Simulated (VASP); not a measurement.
A run of VASP 6.6.1 is set up as follows.

File INCAR:

```
SYSTEM = F
  PREC = Accurate
  ENCUT = 1350
  EDIFF = 1E-6
  ISMEAR = 0
  SIGMA = 0.05
  LREAL = .FALSE.
  LASPH = .TRUE.
  NELM = 120
  ALGO = Normal
  ISIF = 2
  LWAVE = .FALSE.
  LCHARG = .FALSE.
  GGA = PS
  NBANDS = 22
  GGA_COMPAT = .FALSE.
```

Contents of KPOINTS:

```
Automatic mesh
0
G
  4 4 2
  0 0 0
```

POSCAR

```
F
1.0
    3.1926436540     -1.7769917959     -0.2462442210
    3.1926436540      1.7769917959     -0.2462442210
   -2.4179634736      0.0000000000      7.1235483043
F
4
Direct
    0.0848459664      0.0848459664      0.0940038325
    0.9151540336      0.9151540336      0.9059961675
    0.5015719855      0.5015719855      0.5937195244
    0.4984280145      0.4984280145      0.4062804756
```

Potentials or basis: VASP PAW PBE potentials, release 64 (F_h).

Run with:

```bash
$ cat potpaw_PBE.64/F_h/POTCAR > POTCAR
$ mpirun -np 1 vasp_std > vasp.out
```

Problem. Predict the pressure.

Solution. -0.6 GPa.

Problem. What does it give for the largest force?

Solution. 0.079 eV/Å.

Problem. Predict the band gap on the k mesh.

Solution. 3.09 eV (least direct gap 3.17 eV).

Forces on the atoms (eV/Å):
```
F   -0.030  0.000 -0.067
F    0.030  0.000  0.067
F    0.028  0.000 -0.074
F   -0.028  0.000  0.074
```

Caveat: the k points lie up to 0.52 Å⁻¹ apart; this functional lacks dispersion, which holds the molecules together, so the pressure and a relaxed volume are unreliable; the PAW data sets were made with another functional, which shifts forces and pressure a little. A k mesh can miss the band edges.

Time and hardware: the PBEsol single point behind this (4 atoms in its input) needed 2.4 min (wall time) on one MPI rank of Intel Xeon Platinum 8259CL (Skylake/Cascade Lake). The host was shared, so the time is rough.
